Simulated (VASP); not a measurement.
AlBP2: single point with PBEsol+D3(BJ)

The system is AlBP2.

```
CELL_PARAMETERS angstrom
3.49211 0.00000 0.00000
0.00000 3.49211 0.00000
0.00000 0.00000 5.21358
ATOMIC_POSITIONS crystal
B 0.00000 0.00000 0.00000
P 0.00000 0.50000 0.20914
P 0.50000 0.00000 0.79086
Al 0.50000 0.50000 0.50000
```

```
Program             : VASP 6.6.1
Task                : single point
Functional          : PBEsol
Dispersion          : D3(BJ)
Potentials or basis : VASP PAW PBE potentials, release 64 (B, P, Al)
Cutoff              : 500 eV
k mesh              : 6 × 6 × 4
Occupations         : gaussian, width 0.01 eV
Spin                : no spin polarisation
```

```yaml
Pressure: -3.6 GPa
Largest_force: 0.224 eV/Å
Band_gap_on_the_k_mesh: 0.66 eV
Dispersion_energy_per_atom: -0.258 eV
```

Forces in eV/Å, atoms in the order of the input:
```
B    0.000  0.000  0.000
P    0.000  0.000 -0.224
P    0.000  0.000  0.224
Al   0.000  0.000  0.000
```

Stress tensor (GPa, compression positive):
```
-3.78  0.00  0.00
 0.00 -3.78  0.00
 0.00  0.00 -3.38
```

Levels at points of the mesh, in eV from the valence-band top:
| k point | band 5 | band 6 | band 7 | band 8 | band 9 | band 10 | band 11 | band 12 |
| --- | --- | --- | --- | --- | --- | --- | --- | --- |
| (0.00, 0.00, 0.00) | -3.73 | -0.56 | 0.00 | 0.00 | 0.66 | 1.00 | 3.33 | 3.37 |
| (0.50, 0.00, 0.00) | -4.91 | -4.13 | -2.70 | -0.65 | 2.39 | 3.60 | 4.22 | 4.98 |
| (0.50, 0.50, 0.00) | -4.11 | -3.71 | -3.71 | -2.94 | 0.80 | 0.80 | 1.05 | 1.44 |
| (0.00, 0.00, 0.50) | -3.47 | -3.47 | -0.99 | -0.99 | 1.14 | 1.56 | 3.66 | 4.13 |
| (0.50, 0.00, 0.50) | -2.64 | -1.89 | -1.80 | -0.55 | 1.24 | 2.86 | 3.22 | 4.01 |
| (0.50, 0.50, 0.50) | -4.85 | -4.76 | -4.48 | -4.48 | 3.92 | 3.92 | 4.04 | 5.24 |

It took 21 s on 1 thread of Intel Xeon 8481C (shared host), peak memory 0.19 GiB.

Caveat: the cell stands under tension; semilocal functionals underestimate gaps, and a narrow one can read as zero; the PAW data sets were made with another functional, which shifts forces and pressure a little. A k mesh can miss the band edges.
